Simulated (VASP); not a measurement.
# NaW (P4mm) in VASP: a series of runs

Runs on NaW. Level: PBE. Tasks: single point, relaxation of cell and atoms.

All numbers are computed with VASP 6.6.1; they aren't measurements. Logs are shortened: lines on timing, memory, paths and dates and some standing lists are left out, and cuts for length are marked.

### Step 1. The cell of the first run

Symmetry: P4mm, No. 99, tetragonal system. The conventional cell has a = 4.186 Å, b = 4.186 Å, c = 4.398 Å, α = 90.00°, β = 90.00°, γ = 90.00°. Na (site symmetry 4mm) has 1 W at 1.74 Å within 2.3 Å. W (site symmetry 4mm) has 1 Na at 1.74 Å within 2.3 Å.

The cell was generated, and may not be a known phase.

### Step 2. Single point, PBE

File INCAR:

```
SYSTEM = NaW
ALGO = Normal
EDIFF = 1E-7
ENCUT = 520
GGA = PE
ISIF = 2
ISMEAR = 0
LASPH = .TRUE.
LCHARG = .FALSE.
LREAL = .FALSE.
LWAVE = .FALSE.
NBANDS = 18
NELM = 100
PREC = Accurate
SIGMA = 0.1
```

File KPOINTS:

```
k-points
0
G
  4 4 4
  0 0 0
```

File POSCAR:

```
NaW
1.0
    4.1863777100      0.0000000000      0.0000000000
    0.0000000000      4.1863777100      0.0000000000
    0.0000000000      0.0000000000      4.3980454400
Na W
1 1
Direct
    0.5000000000      0.5000000000      0.1495822000
    0.5000000000      0.5000000000      0.5455780200
```

Potentials or basis: VASP PAW PBE potentials, release 64 (Na_pv, W_sv).

Command:

```console
$ cat potpaw_PBE.64/Na_pv/POTCAR potpaw_PBE.64/W_sv/POTCAR > POTCAR
$ mpirun -np 1 vasp_std > vasp.out
```

OUTCAR:

```text
SYSTEM = NaW
   EDIFF = 1E-7
   ENCUT = 520
   GGA = PE
   ISIF = 2
   ISMEAR = 0
   LASPH = .TRUE.
   LREAL = .FALSE.
   NELM = 100
   PREC = Accurate

 ion  position               nearest neighbor table
   1  0.500  0.500  0.150-   2 1.74   2 2.66
   2  0.500  0.500  0.546-   1 1.74   1 2.66

  LATTYP: Found a simple tetragonal cell.
 ALAT       =     4.1863777100
 C/A-ratio  =     1.0505610685

  Lattice vectors:

 A1 = (   4.1863777100,   0.0000000000,   0.0000000000)
 A2 = (   0.0000000000,   4.1863777100,   0.0000000000)
 A3 = (   0.0000000000,   0.0000000000,   4.3980454400)

Analysis of symmetry for initial positions (statically):
=====================================================================
 Subroutine PRICEL returns:
 Original cell was already a primitive cell.

 Routine SETGRP: Setting up the symmetry group for a
 simple tetragonal supercell.

 Subroutine GETGRP returns: Found  8 space group operations
 (whereof  8 operations were pure point group operations)
 out of a pool of 16 trial point group operations.

The static configuration has the point symmetry C_4v.

Analysis of symmetry for dynamics (positions and initial velocities):
=====================================================================
 Subroutine PRICEL returns:
 Original cell was already a primitive cell.

 Routine SETGRP: Setting up the symmetry group for a
 simple tetragonal supercell.

 Subroutine GETGRP returns: Found  8 space group operations
 (whereof  8 operations were pure point group operations)
 out of a pool of 16 trial point group operations.

The dynamic configuration has the point symmetry C_4v.

 Subroutine INISYM returns: Found  8 space group operations
 (whereof  8 operations are pure point group operations),
 and found     1 'primitive' translations

----------------------------------------------------------------------------------------

                                     Primitive cell

  volume of cell :      77.0791

  direct lattice vectors                    reciprocal lattice vectors
     4.186377710  0.000000000  0.000000000     0.238869990  0.000000000  0.000000000
     0.000000000  4.186377710  0.000000000     0.000000000  0.238869990  0.000000000
     0.000000000  0.000000000  4.398045440     0.000000000  0.000000000  0.227373731

  length of vectors
     4.186377710  4.186377710  4.398045440     0.238869990  0.238869990  0.227373731

  position of ions in fractional coordinates (direct lattice)
     0.500000000  0.500000000  0.149582200
     0.500000000  0.500000000  0.545578020

  ion indices of the primitive-cell ions
   primitive index   ion index
                 1           1
                 2           2

----------------------------------------------------------------------------------------

 KPOINTS: k-points

Automatic generation of k-mesh.
 Grid dimensions read from file:
 generate k-points for:    4    4    4

 Generating k-lattice:

  Cartesian coordinates                     Fractional coordinates (reciprocal lattice)
     0.059717497  0.000000000  0.000000000     0.250000000  0.000000000  0.000000000
     0.000000000  0.059717497  0.000000000     0.000000000  0.250000000  0.000000000
     0.000000000  0.000000000  0.056843433     0.000000000  0.000000000  0.250000000

  Length of vectors
     0.059717497  0.059717497  0.056843433

  Shift w.r.t. Gamma in fractional coordinates (k-lattice)
     0.000000000  0.000000000  0.000000000

 Subroutine IBZKPT returns following result:
 ===========================================

 Found     18 irreducible k-points:

 Following reciprocal coordinates:
            Coordinates               Weight
  0.000000  0.000000  0.000000      1.000000
  0.250000  0.000000  0.000000      4.000000
  0.500000  0.000000  0.000000      2.000000
  0.250000  0.250000  0.000000      4.000000
  0.500000  0.250000  0.000000      4.000000
  0.500000  0.500000  0.000000      1.000000
[... 10 lines left out ...]
  0.500000  0.250000  0.500000      4.000000
  0.500000  0.500000  0.500000      1.000000
   k-points           NKPTS =     18   k-points in BZ     NKDIM =     18   number of bands    NBANDS=     18
   number of dos      NEDOS =    301   number of ions     NIONS =      2
   total plane-waves  NPLWV =  36864
   dimension x,y,z NGX =    32 NGY =   32 NGZ =   36
   dimension x,y,z NGXF=    64 NGYF=   64 NGZF=   72
   ions per type =               1   1
   NGX,Y,Z   is equivalent  to a cutoff of  12.71, 12.71, 13.61 a.u.
   NGXF,Y,Z  is equivalent  to a cutoff of  25.42, 25.42, 27.22 a.u.
 SYSTEM =  NaW
   PREC   = accura    normal or accurate (medium, high low for compatibility)
   ISTART =      0    job   : 0-new  1-cont  2-samecut
   ICHARG =      2    charge: 1-file 2-atom 10-const
   ISPIN  =      1    spin polarized calculation?
   LNONCOLLINEAR =      F non collinear calculations
   LSORBIT =      F    spin-orbit coupling
   LASPH  =      T    aspherical Exc in radial PAW
   ENCUT  =  520.0 eV  38.22 Ry    6.18 a.u.   7.78  7.78  8.18*2*pi/ulx,y,z
   NELM   =    100;   NELMIN=  2; NELMDL= -5     # of ELM steps
   EDIFF  = 0.1E-06   stopping-criterion for ELM
   LREAL  =      F    real-space projection
   EDIFFG = 0.1E-05   stopping-criterion for IOM
   NSW    =      0    number of steps for IOM
   IBRION =     -1    ionic relax: 0-MD 1-quasi-New 2-CG
   NFREE  =      0    steps in history (QN), initial steepest desc. (CG)
   ISIF   =      2    stress and relaxation
   ISYM   =      2    0-nonsym 1-usesym 2-fastsym
   POTIM  = 0.5000    time-step for ionic-motion
   TEBEG  =    0.0;   TEEND  =   0.0 temperature during run
   PSTRESS=    0.0 pullay stress
   NELECT =      21.0000    total number of electrons
   NUPDOWN=      -1.0000    fix difference up-down
   EMIN   =  10.00;   EMAX   =-10.00  energy-range for DOS
   EFERMI =   0.00;   METHOD = LEGACY
   ISMEAR =     0;   SIGMA  =   0.10  broadening in eV -4-tet -1-fermi 0-gaus
   EFERMI_NEDOS =   21; number of points for ismear=-14 and -15
   IALGO  =     38    algorithm
   IMIX   =      4    mixing-type and parameters
     AMIX     =   0.40;   BMIX     =  1.00
     AMIX_MAG =   1.60;   BMIX_MAG =  1.00
  volume/ion in A,a.u.               =      38.54       260.08
  Fermi-wavevector in a.u.,A,eV,Ry     =   1.061294  2.005555 15.324857  1.126345
  Thomas-Fermi vector in A             =   2.196705
   LORBIT       =      0    0 simple, 1 ext, 2 COOP (PROOUT), +10 PAW based schemes
   GGA     = PE    functional components
   LHFCALC =     F    Hartree Fock is set to
   AEXX    =    0.0000 exact exchange contribution
   IVDW    =     0    specifies the selected vdW correction
   LEPSILON=     F    determine dielectric tensor
   LRPA    =     F    only Hartree local field effects (RPA)
 non-spin polarized calculation
 Gauss-broadening in eV      SIGMA  =   0.10
  energy-cutoff  :      520.00
  volume of cell :       77.08
 maximum number of plane-waves:      2096
 NGX is ok and might be reduce to    32

 number of electron      21.0000012 magnetization

 Free energy of the ion-electron system (eV)
  ---------------------------------------------------
  ext. energy  EPLUGINS =         0.00000000
  ---------------------------------------------------
  free energy    TOTEN  =         0.82595990 eV

  energy without entropy =        0.87644859  energy(sigma->0) =        0.85120425

 E-fermi :   0.5616     XC(G=0):  -7.3526

 val. band max:        0.5542134213   @ k =   0.0000   0.0000   0.2500
 cond. band min:       0.5663357879   @ k =   0.5000   0.0000   0.0000
 fundamental gap:      0.0121223666
 Fermi energy:         0.5616406608

 k-point     1 :       0.0000    0.0000    0.0000
  band No.  band energies     occupation
      1     -73.3940      2.00000
      2     -38.3430      2.00000
      3     -37.5822      2.00000
      4     -37.5822      2.00000
      5     -26.0979      2.00000
      6     -25.7285      2.00000
[... 10 lines left out ...]
     17       7.1519      0.00000
     18       9.1136      0.00000

 k-point     2 :       0.2500    0.0000    0.0000
  band No.  band energies     occupation
      1     -73.3940      2.00000
      2     -38.3428      2.00000
      3     -37.5853      2.00000
      4     -37.5820      2.00000
      5     -26.0979      2.00000
      6     -25.7306      2.00000
[... 10 lines left out ...]
     17       7.8264      0.00000
     18       9.3436      0.00000

 k-point     3 :       0.5000    0.0000    0.0000
  band No.  band energies     occupation
      1     -73.3940      2.00000
      2     -38.3425      2.00000
      3     -37.5884      2.00000
      4     -37.5818      2.00000
      5     -26.0978      2.00000
      6     -25.7326      2.00000
[... 10 lines left out ...]
     17       8.4939      0.00000
     18       9.0168      0.00000

 k-point     4 :       0.2500    0.2500    0.0000
  band No.  band energies     occupation
      1     -73.3940      2.00000
      2     -38.3425      2.00000
      3     -37.5851      2.00000
      4     -37.5851      2.00000
      5     -26.0978      2.00000
      6     -25.7304      2.00000
[... 249 lines left out ...]
      4     -37.5835      2.00000
      5     -26.3394      2.00000
      6     -25.7400      2.00000
[... 10 lines left out ...]
     17       7.1137      0.00000
     18       7.2222      0.00000

 k-point    17 :       0.5000    0.2500    0.5000
  band No.  band energies     occupation
      1     -73.3959      2.00000
      2     -38.2528      2.00000
      3     -37.5866      2.00000
      4     -37.5833      2.00000
      5     -26.3392      2.00000
      6     -25.7421      2.00000
[... 10 lines left out ...]
     17       6.3679      0.00000
     18       8.2763      0.00000

 k-point    18 :       0.5000    0.5000    0.5000
  band No.  band energies     occupation
      1     -73.3958      2.00000
      2     -38.2526      2.00000
      3     -37.5864      2.00000
      4     -37.5864      2.00000
      5     -26.3390      2.00000
      6     -25.7419      2.00000
[... 10 lines left out ...]
     17       5.9280      0.00000
     18       6.7212      0.00000

------------------------ aborting loop because EDIFF is reached ----------------------------------------

  FORCE on cell =-STRESS in cart. coord.  units (eV):
  Direction    XX          YY          ZZ          XY          YZ          ZX
  --------------------------------------------------------------------------------------
  -------------------------------------------------------------------------------------
  Total       -4.4046270     -4.4046270     36.3756446      0.0000000      0.0000000      0.0000000
  in kB      -91.5552354    -91.5552354    756.1095955      0.0000000      0.0000000      0.0000000
  external PRESSURE =     190.9997082 kB  Pullay stress =       0.0000000 kB

 VOLUME and BASIS-vectors are now :
 -----------------------------------------------------------------------------
  energy-cutoff  :      520.00
  volume of cell :       77.08
      direct lattice vectors                 reciprocal lattice vectors
     4.186377710  0.000000000  0.000000000     0.238869990  0.000000000  0.000000000
     0.000000000  4.186377710  0.000000000     0.000000000  0.238869990  0.000000000
     0.000000000  0.000000000  4.398045440     0.000000000  0.000000000  0.227373731

 POSITION                                       TOTAL-FORCE (eV/Angst)
 -----------------------------------------------------------------------------------
      2.09319      2.09319      0.65787         0.000000      0.000000    -18.256754
      2.09319      2.09319      2.39948         0.000000     -0.000000     18.256754
 -----------------------------------------------------------------------------------
    total drift:                                0.000000     -0.000000      0.002919

  FREE ENERGIE OF THE ION-ELECTRON SYSTEM (eV)
  ---------------------------------------------------
  free  energy   TOTEN  =         0.8259599005 eV

  energy  without entropy=        0.8764485946  energy(sigma->0) =        0.85120425
```

Run time: 8.7 s. Hardware: 1 thread of Intel Xeon 6975P-C (Granite Rapids), shared host; peak memory 0.18 GiB.

Results:

* Free energy: 0.8260 eV
* Pressure: 19.1 GPa
* Largest force: 18.257 eV/Å
* Band gap on the k mesh: zero (an odd number of electrons rules out a gap without spin polarisation)

Forces in eV/Å, atoms in the order of the input:
```
Na    0.000   0.000 -18.257
W     0.000   0.000  18.257
```

Stress tensor (GPa, compression positive):
```
-9.16  0.00  0.00
 0.00 -9.16  0.00
 0.00  0.00 75.61
```

Caveat: the k points lie up to 0.38 Å⁻¹ apart, too coarse for converged energies and pressures of a metal; atoms lie so close that the PAW spheres overlap strongly, which falsifies energies and pressures; spin-orbit coupling is left out, which moves the levels of the heavy elements; forces of over 1 eV/Å act on the atoms, so gaps and moduli don't describe the material at rest.

[end of part 1 of 2]

The gap in the log of VASP goes by the Fermi energy; the results here count the filled bands.